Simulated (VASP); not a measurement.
# ZrTl2 in VASP: further runs, part 2 of 2

VASP 6.6.1. The steps go on from the part before.

## (3) Single point, PBEsol

This run uses another cell than the first one, of 23.46 Å³/atom, 0.961 times its volume.

INCAR reads:

```
SYSTEM = ZrTl2
ALGO     = Fast           ! electronic algorithm
EDIFF    = 1E-6           ! SCF threshold, eV
ENCUT    = 520            ! plane-wave cutoff, eV
GGA      = PS             ! functional
ISIF     = 2              ! what is computed and relaxed
ISMEAR   = 0              ! smearing method
LASPH    = .TRUE.         ! aspherical terms in the spheres
LCHARG   = .FALSE.        ! write CHGCAR
LREAL    = .FALSE.        ! projectors in reciprocal space
LWAVE    = .FALSE.        ! write WAVECAR
NBANDS   = 26             ! bands
NELM     = 100            ! most SCF steps
PREC     = Accurate       ! precision mode
SIGMA    = 0.05           ! smearing width, eV
```

KPOINTS reads:

```
k-points
0
G
  8 8 8
  0 0 0
```

POSCAR reads:

```
ZrTl2
1.0
    5.1272923748      0.0000000000     -0.0512729237
   -2.5636461874      4.4403654492      0.0256364619
   -0.0309107995      0.0000000000      3.0910799452
Zr Tl
1 2
Direct
    0.0000000000      0.0000000000      0.0000000000
    0.3333333333      0.6666666667      0.5000000000
    0.6666666667      0.3333333333      0.5000000000
```

Potentials or basis: VASP PAW PBE potentials, release 64 (Zr_sv, Tl_d).

Command:

```console
$ cat potpaw_PBE.64/Zr_sv/POTCAR potpaw_PBE.64/Tl_d/POTCAR > POTCAR
$ mpirun -np 1 vasp_std > vasp.out
```

OUTCAR:

```text
SYSTEM = ZrTl2
   EDIFF = 1E-6
   ENCUT = 520
   GGA = PS
   ISIF = 2
   ISMEAR = 0
   LASPH = .TRUE.
   LREAL = .FALSE.
   NELM = 100
   PREC = Accurate

 ion  position               nearest neighbor table
   1  0.000  0.000  0.000-   2 3.32   3 3.32   3 3.32   2 3.32   3 3.34   2 3.34   3 3.34   2 3.34
                             3 3.36   2 3.36   2 3.36   3 3.36
   2  0.333  0.667  0.500-   3 2.96   3 2.96   3 2.96   1 3.32   1 3.32   1 3.34   1 3.34   1 3.36
                             1 3.36
   3  0.667  0.333  0.500-   2 2.96   2 2.96   2 2.96   1 3.32   1 3.32   1 3.34   1 3.34   1 3.36
[... 893 lines left out ...]
     26      14.9257      0.00000

 [... further k-points ...]
[... 5 lines left out ...]
  --------------------------------------------------------------------------------------
  -------------------------------------------------------------------------------------
  Total        0.0103291      0.0007727      0.0216147      0.0000000      0.0000000      0.2820602
  in kB        0.2351786      0.0175937      0.4921366      0.0000000      0.0000000      6.4221246
  external PRESSURE =       0.2483029 kB  Pullay stress =       0.0000000 kB

 VOLUME and BASIS-vectors are now :
 -----------------------------------------------------------------------------
  energy-cutoff  :      520.00
  volume of cell :       70.37
      direct lattice vectors                 reciprocal lattice vectors
     5.127292375  0.000000000 -0.051272924     0.195054219  0.112603344  0.001950542
    -2.563646187  4.440365449  0.025636462     0.000000000  0.225206689  0.000000000
    -0.030910799  0.000000000  3.091079945     0.003235439 -0.000000000  0.323543884

 POSITION                                       TOTAL-FORCE (eV/Angst)
 -----------------------------------------------------------------------------------
      0.00000      0.00000      0.00000        -0.000000      0.000000      0.000000
     -0.01546      2.96024      1.54554         0.000000     -0.002220     -0.000000
      2.54819      1.48012      1.51990        -0.000000      0.002220      0.000000
 -----------------------------------------------------------------------------------
    total drift:                               -0.000000     -0.000000      0.000000

  FREE ENERGIE OF THE ION-ELECTRON SYSTEM (eV)
  ---------------------------------------------------
  free  energy   TOTEN  =       -13.8312203300 eV

  energy  without entropy=      -13.8266771693  energy(sigma->0) =      -13.82894875
```

OSZICAR:

```text
N       E                     dE             d eps       ncg     rms          rms(c)
DAV:   1     0.262856046431E+03    0.26286E+03   -0.20996E+04  7800   0.144E+03
DAV:   2    -0.484687427453E+01   -0.26770E+03   -0.26351E+03  8802   0.361E+02
DAV:   3    -0.144080069673E+02   -0.95611E+01   -0.94534E+01 11544   0.562E+01
DAV:   4    -0.146879256194E+02   -0.27992E+00   -0.27950E+00 10152   0.724E+00
DAV:   5    -0.146918997346E+02   -0.39741E-02   -0.39731E-02  9842   0.865E-01    0.113E+01
RMM:   6    -0.139457612448E+02    0.74614E+00   -0.97649E-01  8491   0.562E+00    0.542E+00
RMM:   7    -0.138301993318E+02    0.11556E+00   -0.46025E-01  9099   0.389E+00    0.223E+00
RMM:   8    -0.138306145243E+02   -0.41519E-03   -0.68411E-02 10560   0.135E+00    0.804E-01
RMM:   9    -0.138308309249E+02   -0.21640E-03   -0.11298E-02 11172   0.540E-01    0.111E-01
RMM:  10    -0.138310708695E+02   -0.23994E-03   -0.27925E-03 11778   0.246E-01    0.671E-02
RMM:  11    -0.138311599492E+02   -0.89080E-04   -0.86879E-04 12598   0.121E-01    0.392E-02
RMM:  12    -0.138311923080E+02   -0.32359E-04   -0.31036E-04 12322   0.759E-02    0.134E-02
RMM:  13    -0.138312085755E+02   -0.16267E-04   -0.13817E-04 11950   0.431E-02    0.118E-02
RMM:  14    -0.138312167049E+02   -0.81295E-05   -0.58450E-05 11288   0.271E-02    0.245E-02
RMM:  15    -0.138312187045E+02   -0.19996E-05   -0.23431E-05  9515   0.185E-02    0.150E-02
RMM:  16    -0.138312197423E+02   -0.10378E-05   -0.10412E-05  7994   0.128E-02    0.980E-03
RMM:  17    -0.138312203300E+02   -0.58770E-06   -0.51176E-06  6591   0.848E-03
   1 F= -.13831220E+02 E0= -.13828949E+02  d E =-.454316E-02
```

stdout:

```text
POSCAR found type information on POSCAR ZrTl
 POSCAR found :  2 types and       3 ions
 scaLAPACK will be used
 -----------------------------------------------------------------------------
|                                                                             |
|                                                                             |
[... 31 lines left out ...]
WARNING in EDDRMM: call to ZHEGV failed, returncode =   8  4      9
WARNING in EDDRMM: call to ZHEGV failed, returncode =   6  3      7
WARNING in EDDRMM: call to ZHEGV failed, returncode =   8  4     15
WARNING in EDDRMM: call to ZHEGV failed, returncode =   6  3     13
WARNING in EDDRMM: call to ZHEGV failed, returncode =   6  3     20
WARNING in EDDRMM: call to ZHEGV failed, returncode =   6  3     14
WARNING in EDDRMM: call to ZHEGV failed, returncode =   6  3     20
WARNING in EDDRMM: call to ZHEGV failed, returncode =   6  3     14
```

Run time: 9.7 min. Hardware: 1 thread of Oxide Virtual Turin-like, shared host; peak memory 0.34 GiB.

What came out:

```yaml
Free_energy: -13.8312 eV
Pressure: 0.0 GPa
Band_gap_on_the_k_mesh: zero (band 19 reaches 9.28 eV, above the bottom of band 20 at 8.39 eV)
```

Forces in eV/Å, atoms in the order of the input:
```
Zr   0.000  0.000  0.000
Tl   0.000 -0.002  0.000
Tl   0.000  0.002  0.000
```

Caveat: the PAW data sets were made with another functional, which shifts forces and pressure a little; spin-orbit coupling is left out, which moves the levels of the heavy elements.

## (4) Relaxation of shape and atoms at fixed volume, PBEsol (volume scaled by 0.960)

INCAR reads:

```
ALGO     = Fast           # electronic algorithm
EDIFF    = 1E-6           # SCF threshold, eV
EDIFFG   = -0.01          # ionic threshold
ENCUT    = 600            # plane-wave cutoff, eV
GGA      = PS             # functional
IBRION   = 2              # ionic algorithm
ISIF     = 4              # what is computed and relaxed
ISMEAR   = 0              # smearing method
LASPH    = T              # aspherical terms in the spheres
LCHARG   = F              # write CHGCAR
LREAL    = F              # projectors in reciprocal space
LWAVE    = F              # write WAVECAR
NELM     = 60             # most SCF steps
NSW      = 60             # ionic steps
PREC     = Accurate       # precision mode
SIGMA    = 0.05           # smearing width, eV
```

KPOINTS reads:

```
k-points
0
Gamma
  8 8 8
```

POSCAR reads:

```
ZrTl2
1.0
    5.0547748097      0.0000000000      0.0000000000
   -2.5273874049      4.3775633956      0.0000000000
    0.0000000000      0.0000000000      3.0531912667
Zr Tl
1 2
Direct
    0.0000000000      0.0000000000      0.0000000000
    0.3333333333      0.6666666667      0.5000000000
    0.6666666667      0.3333333333      0.5000000000
```

Command:

```console
$ cat potpaw_PBE.64/Zr_sv/POTCAR potpaw_PBE.64/Tl_d/POTCAR > POTCAR
$ mpirun -np 1 vasp_std > vasp.out
```

Run time: 5.7 min. Hardware: 1 thread of Oxide Virtual Turin-like, shared host; peak memory 0.22 GiB.

The run converged. Its results:

```
Free energy               : -13.8040 eV
Energy gained by relaxing : 0.0 meV/atom
Ionic steps               : 2
Pressure after relaxing   : 3.5 GPa
Band gap on the k mesh    : zero (band 19 reaches 9.77 eV, above the bottom of band 20 at 9.01 eV)
```

Final structure:
```
Zr Tl
1.0
     5.05297    0.00000    0.00000
    -2.52648    4.37600    0.00000
     0.00000    0.00000    3.05538
Zr Tl
1 2
Direct
  0.00000 0.00000 0.00000
  0.33333 0.66667 0.50000
  0.66667 0.33333 0.50000
```

Levels at points of the mesh, in eV from the Fermi level:
```csv
k point,band 15,band 16,band 17,band 18,band 19,band 20,band 21,band 22,band 23
"(0.00, 0.00, 0.00)",-10.95,-3.73,-2.95,-2.95,-1.49,1.69,1.69,2.90,2.90
"(0.50, 0.00, 0.00)",-8.87,-8.04,-2.75,-2.46,-0.54,0.02,2.49,2.66,2.93
"(0.00, 0.00, 0.50)",-6.62,-4.66,-1.00,-1.00,-0.09,0.94,0.94,1.38,1.55
"(0.50, 0.00, 0.50)",-6.03,-4.28,-2.56,-2.54,-2.25,1.26,1.32,1.59,2.08
```

Caveat: the cell differs from its parent crystal (volume scaled by 0.960); the PAW data sets were made with another functional, which shifts forces and pressure a little; spin-orbit coupling is left out, which moves the levels of the heavy elements.

## (5) The runs side by side

| task | cell | cutoff (eV) | gap on the mesh (eV) | pressure (GPa) |
| --- | --- | --- | --- | --- |
| single point | a = 5.201, b = 5.201, c = 3.124 Å, angles 90.0, 90.0, 120.0°, 3 atoms | 520 | none | -2.6 |
| single point | a = 5.128, b = 5.127, c = 3.091 Å, angles 89.4, 91.1, 120.0°, 3 atoms | 520 | none | 0.0 |
| relaxation of shape and atoms at fixed volume | relaxed from a = 5.055, b = 5.055, c = 3.053 Å, angles 90.0, 90.0, 120.0°, 3 atoms | 600 | none | 3.5 |

Alike in all rows: level PBEsol; potentials or basis VASP PAW PBE potentials, release 64 (Zr_sv, Tl_d); no spin polarisation; k mesh 8 × 8 × 8; smearing gaussian 0.05 eV.

Caveats: the PAW data sets were made with another functional, which shifts forces and pressure a little; spin-orbit coupling is left out, which moves the levels of the heavy elements.

Absolute energies hang on the potentials; compare differences alone.
